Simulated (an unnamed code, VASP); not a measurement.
## One calculation of MnO2, two programs

Contents of INCAR:

```
PREC = Accurate
ENCUT = 600
EDIFF = 1E-6
ISMEAR = -1
SIGMA = 0.1
LREAL = False
LASPH = True
NELM = 200
ALGO = Normal
ISIF = 2
LWAVE = False
LCHARG = False
ISPIN = 2
MAGMOM = 3 3 0 0 0 0
LORBIT = 11
LMAXMIX = 4
LDAU = True
LDAUTYPE = 2
LDAUL = 2 -1
LDAUU = 2.52 0
LDAUJ = 0 0
LDAUPRINT = 1
GGA = PE
NBANDS = 38
GGA_COMPAT = False
```

The input KPOINTS:

```
Automatic mesh
0
Gamma
  5 5 8
```

File POSCAR:

```
MnO2
1.0
    4.4617956900      0.0000000000      0.0000000000
    0.0000000000      4.4617956900      0.0000000000
    0.0000000000      0.0000000000      2.9329688800
Mn O
2 4
Direct
    0.0000000000      0.0000000000      0.0000000000
    0.5000000000      0.5000000000      0.5000000000
    0.3040000000      0.3040000000      0.0000000000
    0.6960000000      0.6960000000      0.0000000000
    0.8040000000      0.1960000000      0.5000000000
    0.1960000000      0.8040000000      0.5000000000
```

Input for the unnamed code:

```yaml
crystal:
  lattice:
    - [4.46179569, 0.0, 0.0]
    - [0.0, 4.46179569, 0.0]
    - [0.0, 0.0, 2.93296888]
  atoms:
    - { symbol: Mn, position: [0.0, 0.0, 0.0], spin: 3.0 }
    - { symbol: Mn, position: [0.5, 0.5, 0.5], spin: 3.0 }
    - { symbol: O, position: [0.304, 0.304, 0.0] }
    - { symbol: O, position: [0.696, 0.696, 0.0] }
    - { symbol: O, position: [0.804, 0.196, 0.5] }
    - { symbol: O, position: [0.196, 0.804, 0.5] }
kpoints:
  mp_grid: { grid: [5, 5, 8], shift: [0, 0, 0] }
magnetization:
  spin_polarized: true
scf:
  occupations: { method: fermi_dirac }
  lower_state_search: "off"
  max_iter: 200
hamiltonian:
  pseudopotentials: { kind: paw }
  xc: pbe
  hubbard:
    projectors: all-electron-ortho-atomic
    sites: [{ species: Mn, l: d, u_eff: 2.52 }]
basis:
  ecutwfc: 420
  fft_grid_basis: typed
output:
  forces: true
  stress: true
  eigenvalues: true
  bader: true
  populations: true
  elf: true
  write_potential: true
  volumetric_format: npy
  dos:
    e_range: [-12, 8]
    de: 0.05
    projected: { site_lists: { Mn: [Mn], O: [O] } }
checkpoint:
  read: saved_state
```

Alike in both runs: task single point; functional PBE; k mesh 5 × 5 × 8; collinear spin; Hubbard terms Mn d U = 2.52 eV.

|  | VASP | unnamed code |
| --- | --- | --- |
| version | VASP 6.6.1 | unnamed code |
| potentials or method | VASP PAW PBE potentials, release 64 (Mn_pv, O) | PAW plane waves |
| plane-wave cutoff (eV) | 600 | 420 |
| occupations | fermi-dirac, width 0.1 eV | fermi-dirac |
| valence electrons in the cell | 50 | 54 |

The unnamed code gave:

| Property | Result |
| --- | --- |
| pressure (GPa) | -2.8 |
| traceless stress, the component that is largest in VASP (GPa) | -1.13 |
| rms of the force components (eV/Å) | 0.144 |
| net moment per atom (μB) | 1.01 |
| size of the moment on the site where the two differ most (μB) | 2.65 |

Task: Estimate VASP's values.

Result: Pressure (GPa): -2.0; traceless stress, the component that is largest in VASP (GPa): -1.20; rms of the force components (eV/Å): 0.133; net moment per atom (μB): 1.01; size of the moment on the site where the two differ most (μB): 2.99.

Site moments also hang on the region over which each program counts them. The programs project onto different local orbitals, so the same U acts differently, and such runs can settle in different states. Atom by atom the forces differ by 0.012 eV/Å (rms over components). VASP's potentials hold 50 valence electrons a cell and the unnamed code's 54, so a difference there can come from the potentials and not from the codes. The unnamed code's warnings: filled band counts differ across k points, stability check not made.
